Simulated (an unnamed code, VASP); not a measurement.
Two plane-wave programs on WSe2

```
W Se
1.0
     3.33409    0.00000    0.00000
    -1.66705    2.88741    0.00000
     0.00000    0.00000   16.66031
W Se
1 2
Direct
  0.00000 0.00000 0.00000
  0.33333 0.66667 0.09993
  0.33333 0.66667 0.90007
```

Change from the starting cell: mode 9 frozen in at +0.000 Å, equal normal strain along x and y +0.0267.

Alike in both runs: task single point; functional LDA; k mesh 9 × 9 × 2; occupations gaussian, width 0.05 eV; no spin polarisation.

|  | VASP | unnamed code |
| --- | --- | --- |
| version | VASP 6.6.1 | unnamed code |
| potentials or method | VASP PAW LDA potentials, release 64 (W_sv, Se), cutoff 500 eV | scalar-relativistic, plane waves, PAW |
| valence electrons in the cell | 26 | 46 |

```csv
,VASP,unnamed code,unnamed code less VASP
gap on the k mesh at the Fermi level (eV),1.47,1.47,-0.003
least direct gap on the mesh (eV),1.47,1.47,-0.003
rms of the force components (eV/Å),0.223,0.266,+0.0428
```

LDA's correlation is that of Perdew and Zunger in VASP and of Perdew and Wang (1992) in the unnamed code. Atom by atom the forces differ by 0.043 eV/Å (rms over components). VASP's potentials hold 26 valence electrons a cell and the unnamed code's 46, so a difference there can come from the potentials and not from the codes.

Neither program's run includes spin-orbit coupling.

Time and hardware:

|  | VASP | unnamed code |
| --- | --- | --- |
| wall time | not given | 15 s |
| run on | 1 core | 1 thread |
| processor | Intel Xeon Platinum 8488C (Sapphire Rapids) | Arm Neoverse N1 |
| launch command | `mpirun -np 1 vasp_std > vasp.out` | `dft run input.yaml --threads 1 --pin off --max-ram 2048MiB --backend cpu --events-out ev --progress --plain --runs-dir out` |

Each run was timed once on a shared host, so it is rough. A run may also have computed things that aren't shown. The unnamed code was a development build.
